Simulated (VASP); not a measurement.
# PbSe (Fm-3m) in VASP: notebook

Runs on PbSe. Level: PBEsol. Tasks: elastic constants.

Program: VASP 6.6.1. These are calculated values, not measurements. Logs are shortened: lines on timing, memory, paths and dates and some standing lists are left out, and cuts for length are marked.

## Step 1: The cell of the first run

Symmetry: Fm-3m, No. 225, cubic system. Conventional cell: a = 6.033 Å, b = 6.033 Å, c = 6.033 Å, α = 90.00°, β = 90.00°, γ = 90.00°. Pb (site symmetry m-3m) has 6 Se at 3.02 Å within 4.0 Å. Within 4.0 Å of Se (site symmetry m-3m) lie 6 Pb at 3.02 Å.

## Step 2: Elastic constants, PBEsol

Input file INCAR:

```
SYSTEM = PbSe
PREC = Accurate
ENCUT = 500
EDIFF = 1E-8
ISMEAR = 0
SIGMA = 0.01
LREAL = .False.
LASPH = .True.
NELM = 120
ALGO = Normal
ISIF = 3
LWAVE = .False.
LCHARG = .True.
GGA = PS
NBANDS = 17
IBRION = 6
NFREE = 2
POTIM = 0.015
NSW = 1
GGA_COMPAT = .False.
```

Input file KPOINTS:

```
Automatic mesh
0
Gamma
  14 14 14
  0 0 0
```

Input file POSCAR:

```
PbSe
1.0
    0.0000000000      3.0166890089      3.0166890089
    3.0166890089      0.0000000000      3.0166890089
    3.0166890089      3.0166890089      0.0000000000
Pb Se
1 1
Direct
    0.0000000000      0.0000000000      0.0000000000
    0.5000000000      0.5000000000      0.5000000000
```

Potentials or basis: VASP PAW PBE potentials, release 64 (Pb_d, Se).

On the command line:

```console
> cat potpaw_PBE.64/Pb_d/POTCAR potpaw_PBE.64/Se/POTCAR > POTCAR
> mpirun -np 1 vasp_std > vasp.out
```

OUTCAR:

```text
SYSTEM = PbSe
   PREC = Accurate
   ENCUT = 500
   EDIFF = 1E-8
   ISMEAR = 0
   LREAL = .False.
   LASPH = .True.
   NELM = 120
   ISIF = 3
   GGA = PS
   IBRION = 6
   NFREE = 2
   POTIM = 0.015
   NSW = 1

 ion  position               nearest neighbor table
   1  0.000  0.000  0.000-   2 3.02   2 3.02   2 3.02   2 3.02   2 3.02   2 3.02
   2  0.500  0.500  0.500-   1 3.02   1 3.02   1 3.02   1 3.02   1 3.02   1 3.02

  LATTYP: Found a face centered cubic cell.
 ALAT       =     6.0333780178

  Lattice vectors:

 A1 = (   0.0000000000,   3.0166890089,   3.0166890089)
 A2 = (   3.0166890089,   0.0000000000,   3.0166890089)
 A3 = (   3.0166890089,   3.0166890089,   0.0000000000)

Analysis of symmetry for initial positions (statically):
=====================================================================
 Subroutine PRICEL returns:
 Original cell was already a primitive cell.

 Routine SETGRP: Setting up the symmetry group for a
 face centered cubic supercell.

 Subroutine GETGRP returns: Found 48 space group operations
 (whereof 48 operations were pure point group operations)
 out of a pool of 48 trial point group operations.

The static configuration has the point symmetry O_h .

Analysis of symmetry for dynamics (positions and initial velocities):
=====================================================================
 Subroutine PRICEL returns:
 Original cell was already a primitive cell.

 Routine SETGRP: Setting up the symmetry group for a
 face centered cubic supercell.

 Subroutine GETGRP returns: Found 48 space group operations
 (whereof 48 operations were pure point group operations)
 out of a pool of 48 trial point group operations.

The dynamic configuration has the point symmetry O_h .

 Subroutine INISYM returns: Found 48 space group operations
 (whereof 48 operations are pure point group operations),
[... 338 lines left out ...]

 val. band max:        5.4942125099   @ k =   0.5000   0.0000   0.0000
 cond. band min:       5.5597963376   @ k =   0.5000   0.0000   0.0000
 fundamental gap:      0.0655838277
 Fermi energy:         5.5269914363

 k-point     1 :       0.0000    0.0000    0.0000
  band No.  band energies     occupation
      1     -11.3660      2.00000
      2     -11.3659      2.00000
      3     -11.3652      2.00000
      4     -11.3652      2.00000
      5     -11.3652      2.00000
      6      -8.5264      2.00000
[... 457 lines left out ...]
      4     -11.3454      2.00000
      5     -11.3385      2.00000
      6      -7.9335      2.00000
[... 9 lines left out ...]
     16      14.2360      0.00000
     17      15.9882      0.00000

 [... further k-points ...]
[... 5 lines left out ...]
  --------------------------------------------------------------------------------------
  -------------------------------------------------------------------------------------
  Total        0.6908704      0.6869079      0.6869079      0.0000000      0.0000000      0.0000000
  in kB       20.1597685     20.0441421     20.0441421      0.0000000      0.0000000      0.0000000
  external PRESSURE =      20.0826842 kB  Pullay stress =       0.0000000 kB
[... 17 lines left out ...]
  FREE ENERGIE OF THE ION-ELECTRON SYSTEM (eV)
  ---------------------------------------------------
  free  energy   TOTEN  =        -8.9039323175 eV

  energy  without entropy=       -8.9039323171  energy(sigma->0) =       -8.90393232

 INTERNAL STRAIN TENSORS FROM STRAINED CELLS
 ============================================

 INTERNAL STRAIN TENSOR FOR ION    1 for displacements in x,y,z  (eV/Angst):
          X           Y           Z          XY          YZ          ZX
  --------------------------------------------------------------------------------
  x     0.00000     0.00000     0.00000     0.00000    -0.00000    -0.00000
  y    -0.00000     0.00000    -0.00000     0.00000     0.00000    -0.00000
  z    -0.00000    -0.00000    -0.00000     0.00000    -0.00000    -0.00000

 INTERNAL STRAIN TENSORS FROM DISPLACED ATOMS
 ============================================

 INTERNAL STRAIN TENSOR FOR ION    1 for displacements in x,y,z  (eV/Angst):
          X           Y           Z          XY          YZ          ZX
  --------------------------------------------------------------------------------
  x     0.00000     0.00000     0.00000     0.00000     0.00000     0.00000
  y     0.00000     0.00000     0.00000     0.00000     0.00000     0.00000
  z     0.00000     0.00000     0.00000     0.00000     0.00000     0.00000

 INTERNAL STRAIN TENSOR FOR ION    2 for displacements in x,y,z  (eV/Angst):
          X           Y           Z          XY          YZ          ZX
  --------------------------------------------------------------------------------
  x     0.00000     0.00000     0.00000     0.00000     0.00000     0.00000
  y     0.00000     0.00000     0.00000     0.00000     0.00000     0.00000
  z     0.00000     0.00000     0.00000     0.00000     0.00000     0.00000

 Eigenvectors and eigenvalues of the dynamical matrix
 ----------------------------------------------------

   1 f  =    1.857588 THz    11.671570 2PiTHz   61.962470 cm-1     7.682364 meV
             X         Y         Z           dx          dy          dz
      0.000000  0.000000  0.000000     0.000000    0.527842    0.000000
      3.016689  3.016689  3.016689     0.000000   -0.849343    0.000000
[... 21 lines left out ...]
   6 f/i=    0.005576 THz     0.035035 2PiTHz    0.185996 cm-1     0.023061 meV
             X         Y         Z           dx          dy          dz
      0.000000  0.000000  0.000000     0.000000    0.000000    0.849343
      3.016689  3.016689  3.016689     0.000000    0.000000    0.527842

--------------------------------------------------------------------------------------------------------

 ELASTIC MODULI CONTR FROM IONIC RELAXATION (kBar)
 Direction    XX          YY          ZZ          XY          YZ          ZX
 --------------------------------------------------------------------------------
 XX           0.0000      0.0000      0.0000      0.0000      0.0000      0.0000
 YY           0.0000      0.0000      0.0000      0.0000      0.0000      0.0000
 ZZ           0.0000      0.0000      0.0000      0.0000      0.0000      0.0000
 XY           0.0000      0.0000      0.0000      0.0000      0.0000      0.0000
 YZ           0.0000      0.0000      0.0000      0.0000      0.0000      0.0000
 ZX           0.0000      0.0000      0.0000      0.0000      0.0000      0.0000
 --------------------------------------------------------------------------------

 TOTAL ELASTIC MODULI (kBar)
 Direction    XX          YY          ZZ          XY          YZ          ZX
 --------------------------------------------------------------------------------
 XX        1587.9552    101.7465    101.7465      0.0000      0.0000     -0.0000
 YY         101.7465   1587.9552    101.7465      0.0000     -0.0000     -0.0000
 ZZ         101.7465    101.7465   1587.9552      0.0000      0.0000      0.0000
 XY           0.0000      0.0000      0.0000    158.0612      0.0000      0.0000
 YZ           0.0000     -0.0000      0.0000      0.0000    158.0612      0.0000
 ZX          -0.0000     -0.0000      0.0000      0.0000      0.0000    158.0612
 --------------------------------------------------------------------------------
```

stdout:

```text
POSCAR found type information on POSCAR PbSe
 POSCAR found :  2 types and       2 ions
 scaLAPACK will be used
 -----------------------------------------------------------------------------
|                                                                             |
|                                                                             |
|     You enforced a specific xc type in the INCAR file but a different       |
|     I HOPE YOU KNOW WHAT YOU ARE DOING!                                     |
|                                                                             |
[... 33 lines left out ...]
 Finite differences progress:
 bond charge predicted
 Finite differences progress:
 bond charge predicted
 Finite differences progress:
 bond charge predicted
 Finite differences progress:
 bond charge predicted
 Finite differences progress:
 bond charge predicted
 Finite differences progress:
```

Wall time 56 min (1 thread of Intel Xeon Platinum 8375C at 2.90GHz (Ice Lake), shared host); peak memory 1.1 GiB.

Results:

```
Elastic constants C11, C12, C44                         : 161, 12, 16 GPa
Voigt bulk modulus                                      : 62 GPa
Highest phonon frequency at Γ, LO-TO splitting left out : 62 cm⁻¹
```

Phonon frequencies in cm⁻¹ (negative: imaginary):
| q point | frequencies |
| --- | --- |
| (0.000, 0.000, 0.000) | 0 0 0 62 62 62 |

Elastic tensor in Voigt notation (GPa, in the Cartesian axes of the cell as first typed):
```
161  12  12   0   0   0
 12 161  12   0   0   0
 12  12 161   0   0   0
  0   0   0  16   0   0
  0   0   0   0  16   0
  0   0   0   0   0  16
```

Clamped-ion elastic tensor (GPa):
```
161  12  12   0   0   0
 12 161  12   0   0   0
 12  12 161   0   0   0
  0   0   0  16   0   0
  0   0   0   0  16   0
  0   0   0   0   0  16
```

Pressure term: the cell is under a pressure of 2.0 GPa, the mean of the first three numbers on OUTCAR's first "in kB" line. That line isn't among those quoted here. With IBRION = 6, VASP's tables follow a convention in which the nine constants of the upper-left block (C11, C12, …, C33) lack the cell's pressure, while stability, moduli and sound speeds follow from the slopes of stress against strain, which include it. So 2.0 GPa was added to those nine, and the others, such as C44, are unchanged. That makes C11 161 GPa in place of 159, and the Voigt bulk modulus 62 GPa in place of 60. The table in the OUTCAR excerpt is as VASP printed it.

Caveat: the cell is under stress, which shifts elastic constants; the PAW data sets were made with another functional, which shifts forces and pressure a little; spin-orbit coupling is left out, which moves the levels of the heavy elements.

## Step 3: Elastic constants, PBEsol

This run uses another cell than the first one, of 25.62 Å³/atom.

Input file INCAR:

```
PREC = Accurate
ENCUT = 600
EDIFF = 1E-8
ISMEAR = 0
SIGMA = 0.01
LREAL = False
LASPH = True
NELM = 100
ALGO = Normal
ISIF = 3
LWAVE = False
LCHARG = True
GGA = PS
IBRION = 6
NFREE = 2
POTIM = 0.015
NSW = 1
```

Input file KPOINTS:

```
Automatic mesh
0
Gamma
  14 14 14
```

Input file POSCAR:

```
PbSe
1.0
    0.0000000000      2.9479987642      2.9479987642
    2.9479987642      0.0000000000      2.9479987642
    2.9479987642      2.9479987642      0.0000000000
Pb Se
1 1
Direct
    0.0000000000      0.0000000000      0.0000000000
    0.5000000000      0.5000000000      0.5000000000
```

Potentials or basis: VASP PAW PBE potentials, release 64 (Pb_d, Se).

On the command line:

```console
> cat potpaw_PBE.64/Pb_d/POTCAR potpaw_PBE.64/Se/POTCAR > POTCAR
> mpirun -np 1 vasp_std > vasp.out
```

Wall time 1.9 h (1 thread of Oxide Virtual Turin-like, shared host); peak memory 1.1 GiB.

It converged, with:

```
Elastic constants C11, C12, C44                         : 216, 17, 16 GPa
Voigt bulk modulus                                      : 83 GPa
Highest phonon frequency at Γ, LO-TO splitting left out : 94 cm⁻¹
```

Phonon frequencies in cm⁻¹ (negative: imaginary):
| q point | frequencies |
| --- | --- |
| (0.000, 0.000, 0.000) | 0 0 0 94 94 94 |

Elastic tensor in Voigt notation (GPa, in the Cartesian axes of the cell as first typed):
```
216  17  17   0   0   0
 17 216  17   0   0   0
 17  17 216   0   0   0
  0   0   0  16   0   0
  0   0   0   0  16   0
  0   0   0   0   0  16
```

Clamped-ion elastic tensor (GPa):
```
216  17  17   0   0   0
 17 216  17   0   0   0
 17  17 216   0   0   0
  0   0   0  16   0   0
  0   0   0   0  16   0
  0   0   0   0   0  16
```

Pressure term: here the cell is under a pressure of 7.0 GPa, so 7.0 GPa was added to the nine constants of the upper-left block (C11, C12, …, C33). That makes C11 216 GPa in place of 209, and the Voigt bulk modulus 83 GPa in place of 76.

Caveat: the cell is under stress, which shifts elastic constants; the PAW data sets were made with another functional, which shifts forces and pressure a little; spin-orbit coupling is left out, which moves the levels of the heavy elements.
